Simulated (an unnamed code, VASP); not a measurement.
# One calculation of BeAl3, two programs

```
Be Al
1.0
     2.80564    0.00000    0.00000
     0.00000    8.40575    0.00000
     0.00000    0.00000    5.04730
Be Al
2 6
Direct
  0.00000 0.50000 0.69759
  0.50000 0.50000 0.04947
  0.50000 0.30761 0.44934
  0.00000 0.26018 0.96480
  0.50000 0.00000 0.78429
  0.00000 0.00000 0.31236
  0.50000 0.69239 0.44934
  0.00000 0.73982 0.96480
```

Change from the starting cell: the structure that the rattled cell fell into.

Alike in both runs: functional PBE; k mesh 6 × 2 × 4; occupations gaussian, width 0.1 eV; no spin polarisation.

The unnamed code relaxed the structure, and its values are those at the end. VASP's run is a single point on that final structure, the one shown.

|  | VASP | unnamed code |
| --- | --- | --- |
| version | VASP 6.6.1 | unnamed code |
| potentials or method | VASP PAW PBE potentials, release 64 (Be, Al) | scalar-relativistic, plane waves, PAW |
| plane-wave cutoff (eV) | 520 | 420 |
| valence electrons in the cell | 22 | 22 |

|  | VASP | unnamed code | unnamed code less VASP |
| --- | --- | --- | --- |
| gap on the k mesh at the Fermi level (eV) | none | none | - |
| pressure (GPa) | 0.0 | 0.0 | +0.01 |
| rms of the force components (eV/Å) | 0.007 | 0.008 | +0.0009 |

A gap of «none» marks a metal or a gap that the smearing closes.

The k mesh is coarse, so the values compare programs but aren't converged.

How long it took:

- unnamed code: 48 s of wall time on 1 thread of an Arm Neoverse N1, started by `dft run input.yaml --threads 1 --pin off --max-ram 2048MiB --backend cpu --events-out ev --progress --plain --runs-dir out`.

Each time is that of a single run on a shared host, so it is rough. The unnamed code's time covers its whole relaxation, of 5 steps. The unnamed code was a development build. These times show the scale of the cost.
